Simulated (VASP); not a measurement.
Write the native input for VASP 6.6.1 that does the following.

```yaml
Task: single point
Functional: LDA
Potentials_or_basis: VASP PAW LDA potentials, release 64 (Si, Ga_d)
Cutoff: 520 eV
k_mesh: 2 × 2 × 2
Occupations: fermi-dirac, width 0.05 eV
Spin: collinear spin, zero start
Starting_moments: "[0.0, 0.0, 0.0, 0.0, 0.0, 0.0, 0.0, 0.0, 0.0, 0.0, 0.0, 0.0, 0.0, 0.0, 0.0, 0.0, 0.0] μB"
Dipole_correction: no
Further_INCAR_settings: LREAL = Auto; ALGO = Normal; EDIFF = 1e-06; NBANDS = 56
```

The structure of GaSi16 (a cell with a defect) lies in POSCAR:

```
GaSi16
1.0
    0.0000000000      5.4300000000      5.4300000000
    5.4300000000      0.0000000000      5.4300000000
    5.4300000000      5.4300000000      0.0000000000
Si Ga
16 1
Direct
   -0.0001653775     -0.0002274401      0.0000075506
    0.1206402394      0.1206529466      0.1206041436
   -0.0028278085     -0.0028226519      0.5028232044
    0.1208061694      0.1208177716      0.6376822284
   -0.0027892265      0.5027919890     -0.0028039595
    0.1209069061      0.6374205341      0.1208739411
   -0.0027256906      0.5027453959      0.5027509208
    0.1283536832      0.6238676796      0.6238794659
    0.5028000921     -0.0027940147     -0.0028140884
    0.6374895028      0.1208920810      0.1208473297
    0.5027537753     -0.0027305709      0.5027576427
    0.6238641805      0.1283706262      0.6238726519
    0.5027272560      0.5027257827     -0.0027114180
    0.6238892265      0.6238862799      0.1283065378
    0.5000390424      0.5000539595      0.4999977901
    0.6239290976      0.6239265193      0.6239381215
    0.2496463168      0.2495162983      1.2500122468
```

These files were run (other wordings do the same):

INCAR

```
SYSTEM = GaSi16
  PREC = Accurate
  ENCUT = 520
  EDIFF = 1E-6
  ISMEAR = -1
  SIGMA = 0.05
  LREAL = Auto
  LASPH = .TRUE.
  NELM = 150
  ALGO = Normal
  ISIF = 2
  LWAVE = .FALSE.
  LCHARG = .FALSE.
  ISPIN = 2
  MAGMOM = 0 0 0 0 0 0 0 0 0 0 0 0 0 0 0 0 0
  LORBIT = 11
  NBANDS = 56
```

KPOINTS

```
Automatic mesh
0
G
  2 2 2
  0 0 0
```

Potentials or basis: VASP PAW LDA potentials, release 64 (Si, Ga_d).

The run is started by

```sh
$ cat potpaw_LDA.64/Si/POTCAR potpaw_LDA.64/Ga_d/POTCAR > POTCAR
$ mpirun -np 1 vasp_std > vasp.out
```

Results of the run:

```json
{"Pressure": "2.5 GPa", "Largest force": "0.025 eV/Å", "Net moment": "0.00 μB per cell", "Valence electrons inside the program's atomic spheres": "Si 1.77, 1.71, 1.69, 1.72 (each value once); Ga 11.89"}
```

Caveat: the k points lie up to 0.50 Å⁻¹ apart; no moment was typed at the start, so none could form.

Wall time 6 min on 1 thread of AMD EPYC 9R14 (Zen 4), on a shared host, peak memory 0.46 GiB.
